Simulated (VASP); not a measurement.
Fe:

```
Fe
1.0
     4.23788    0.00000    0.00000
     0.00000    4.60625    0.00000
    -1.90092    0.00000    4.19056
Fe
6
Direct
  0.00000 0.00000 0.00000
  0.00000 0.50000 0.50000
  0.42500 0.36000 0.26500
  0.57500 0.86000 0.23500
  0.57500 0.64000 0.73500
  0.42500 0.14000 0.76500
```

```yaml
Program: VASP 6.6.1
Task: relaxation of cell and atoms
Functional: PBE
Potentials_or_basis: VASP PAW PBE potentials, release 64 (Fe)
Cutoff: 600 eV
k_mesh: 4 × 4 × 4
Occupations: gaussian, width 0.1 eV
Spin: collinear spin, ferromagnetic start
Starting_moments: "[2.78, 2.78, 2.55, 2.55, 2.55, 2.55] μB"
```

At the start: pressure 1.6 GPa; volume 13.63 Å³/atom.

Problem. How do energy, volume and symmetry change on relaxing?

Solution. Over 22 steps the energy falls by 685.0 meV/atom and the volume is 11.30 Å³/atom (-17.1 %); space group Im-3m (No. 229, to 0.05 Å); moment 12.82 μB per cell.

Step by step:
| step | energy change (eV) | largest force (eV/Å) | pressure (GPa) | volume (Å³) |
| --- | --- | --- | --- | --- |
| 1 | 0.0000 | 1.3896 | 1.65 | 81.80 |
| 2 | -0.5701 | 1.2553 | -1.92 | 83.36 |
| 3 | -0.8832 | 0.8988 | -6.29 | 85.30 |
| 4 | -1.2635 | 0.7201 | -0.48 | 79.17 |
| 5 | -1.3134 | 0.7177 | 2.13 | 76.21 |
| 6 | -1.5657 | 0.7847 | 1.74 | 76.20 |
| 7 | -1.8899 | 1.5555 | -0.88 | 75.64 |
| 8 | -1.9988 | 1.4361 | -1.33 | 75.52 |
| 9 | -2.1501 | 0.9885 | -1.65 | 75.06 |
| 10 | -2.3663 | 0.8055 | -2.00 | 74.60 |
| 11 | -2.8034 | 0.7861 | -0.84 | 73.07 |
| 12 | -2.7475 | 2.2394 | 4.50 | 69.28 |
| 13 | -2.9128 | 1.2574 | -0.68 | 71.59 |
| 14 | -3.3114 | 1.1365 | -2.50 | 70.76 |
| 15 | -3.9645 | 0.7955 | 1.59 | 67.57 |
| 16 | -4.0750 | 0.3844 | -1.07 | 68.40 |
| 17 | -4.0855 | 0.2326 | -1.86 | 68.74 |
| 18 | -4.1002 | 0.0604 | 1.32 | 67.46 |
| 19 | -4.1004 | 0.0730 | 1.11 | 67.57 |
| 20 | -4.1081 | 0.0600 | -0.05 | 67.83 |
| 21 | -4.1083 | 0.0761 | -0.11 | 67.86 |
| 22 | -4.1099 | 0.0380 | 0.00 | 67.80 |

Final structure:
```
Fe
1.0
     4.70333    0.00000    0.24977
     0.00000    3.97719    0.00000
    -1.88540    0.00000    3.52457
Fe
6
Direct
  0.00000 0.00000 0.00000
  0.00000 0.50000 0.50000
  0.33325 0.50040 0.16594
  0.66675 0.00040 0.33406
  0.66675 0.49960 0.83406
  0.33325 0.99960 0.66594
```

Caveat: the k points lie up to 0.43 Å⁻¹ apart in the final cell; the volume moved by over 15 % at a fixed basis, so the end points are rough.

Time and hardware: the PBE cell relaxation behind this (6 atoms in its input) took 28 min of wall time on one MPI rank of Intel Xeon 6975P-C (Granite Rapids). Command: `mpirun -np 1 vasp_std > vasp.out`. The host was shared with other jobs.
